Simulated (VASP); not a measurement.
Input of a VASP 6.6.1 run:

INCAR

```
SYSTEM = InAsH2
PREC     = Accurate       ! precision mode
ENCUT    = 520            ! plane-wave cutoff, eV
EDIFF    = 1E-6           ! SCF threshold, eV
ISMEAR   = 0              ! smearing method
SIGMA    = 0.05           ! smearing width, eV
LREAL    = Auto         
LASPH    = .TRUE.         ! aspherical terms in the spheres
NELM     = 60             ! most SCF steps
ALGO     = Normal         ! electronic algorithm
ISIF     = 2              ! what is computed and relaxed
LWAVE    = .FALSE.        ! write WAVECAR
LCHARG   = .FALSE.        ! write CHGCAR
GGA      = PE             ! functional
NBANDS   = 66             ! bands
```

The input KPOINTS:

```
Automatic mesh
0
G
  1 1 12
  0 0 0
```

File POSCAR:

```
InAsH2
1.0
   18.4000000000      0.0000000000      0.0000000000
    0.0000000000     18.9000000000      0.0000000000
    0.0000000000      0.0000000000      4.4983184023
In As H
5 5 10
Direct
    0.5506961878      0.5334549936      0.0000000000
    0.4425059942      0.7178976510      0.5000000000
    0.4254110071      0.3737710899      0.5000000000
    0.6930008571      0.3747824999      0.5000000000
    0.3161564942      0.5389343904      0.0000000000
    0.5465739719      0.6115888785      0.5000000000
    0.5613936544      0.3098529893      0.5000000000
    0.6709189790      0.4506955141      0.0000000000
    0.4333759104      0.4514561609      0.0000000000
    0.3375558936      0.6158811918      0.5000000000
    0.6224788518      0.6444063741      0.5000000000
    0.5649401859      0.2554277738      0.2506266309
    0.5649401859      0.2554277738      0.7493733691
    0.4471344925      0.7574305567      0.8480052973
    0.4471344925      0.7574305567      0.1519947027
    0.3612408515      0.3061897759      0.5000000000
    0.7346304071      0.5023262536      0.0000000000
    0.7683819244      0.3195492285      0.5000000000
    0.2349682515      0.4913120295      0.0000000000
    0.2667989480      0.6582590451      0.5000000000
```

Potentials or basis: VASP PAW PBE potentials, release 64 (In_d, As, H).

The run is started by

```bash
$ cat potpaw_PBE.64/In_d/POTCAR potpaw_PBE.64/As/POTCAR potpaw_PBE.64/H/POTCAR > POTCAR
$ mpirun -np 1 vasp_std > vasp.out
```

Q: Estimate the band gap on the k mesh.

A: 0.50 eV.

Q: Estimate the largest force.

A: 0.113 eV/Å.

Forces on the atoms (eV/Å):
```
In   0.001  0.001  0.000
In   0.011  0.013  0.000
In  -0.007  0.000  0.000
In   0.012 -0.008  0.000
In  -0.018 -0.010  0.000
As  -0.072 -0.036  0.000
As  -0.003  0.113  0.000
As  -0.057 -0.043  0.000
As   0.003  0.005  0.000
As   0.072 -0.044  0.000
H    0.068  0.032  0.000
H   -0.001 -0.058 -0.056
H   -0.001 -0.058  0.056
H   -0.001 -0.006  0.000
H   -0.001 -0.006  0.000
H    0.007  0.006  0.000
H    0.055  0.049  0.000
H   -0.010  0.006  0.000
H    0.007 -0.001  0.000
H   -0.066  0.044  0.000
```

Caveat: spin-orbit coupling is left out, which moves the levels of the heavy elements.

The PBE single point behind this (20 atoms in its input) took 46 min (wall time) on one MPI rank of Intel Xeon Platinum 8488C (Sapphire Rapids). The host was shared, so the time is rough.
